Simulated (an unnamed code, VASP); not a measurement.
GaSb in VASP and in the unnamed code

```
Ga Sb
1.0
    -1.48924    2.26751    3.22475
     1.48924   -2.26751    3.22475
     1.48924    2.26751   -3.22475
Ga Sb
1 1
Direct
  0.00000 0.00000 0.00000
  0.50000 0.50000 0.00000
```

Change from the starting cell: strain +e along x and -e along y +0.0200, strain +e along z and -e/2 along x and y +0.1500.

Alike in both runs: task single point; functional LDA; k mesh 16 × 16 × 16; occupations gaussian, width 0.15 eV; no spin polarisation.

|  | VASP | unnamed code |
| --- | --- | --- |
| version | VASP 6.6.1 | unnamed code |
| potentials or method | VASP PAW LDA potentials, release 64 (Ga_d, Sb) | scalar-relativistic, plane waves, PAW |
| plane-wave cutoff (eV) | 520 | 420 |
| valence electrons in the cell | 18 | 28 |

```tsv
	VASP	unnamed code	unnamed code less VASP
gap on the k mesh at the Fermi level (eV)	none	none	-
pressure (GPa)	8.7	8.4	-0.35
traceless stress, the component that is largest in VASP (GPa)	-18.63	-18.29	+0.335
```

The unnamed code warns that its potentials were made for another functional, while VASP's fit it. LDA's correlation is that of Perdew and Zunger in VASP and of Perdew and Wang (1992) in the unnamed code. A gap of «none» marks a metal or a gap that the smearing closes. VASP's potentials hold 18 valence electrons a cell and the unnamed code's 28, so a difference there can come from the potentials and not from the codes.

Spin-orbit coupling is off throughout.

Run times:

|  | VASP | unnamed code |
| --- | --- | --- |
| wall time | not given | 33 s |
| run on | 1 core | 2 threads |
| processor | Intel Xeon Platinum 8488C (Sapphire Rapids) | Arm Neoverse N1 |
| launch command | `mpirun -np 1 vasp_std > vasp.out` | `dft run input.yaml --threads 2 --pin off --max-ram 4096MiB --backend cpu --events-out ev --progress --plain --runs-dir out` |

Each run was timed once on a shared host, so it is rough. A time includes anything else that the run computed. The unnamed code was a development build.
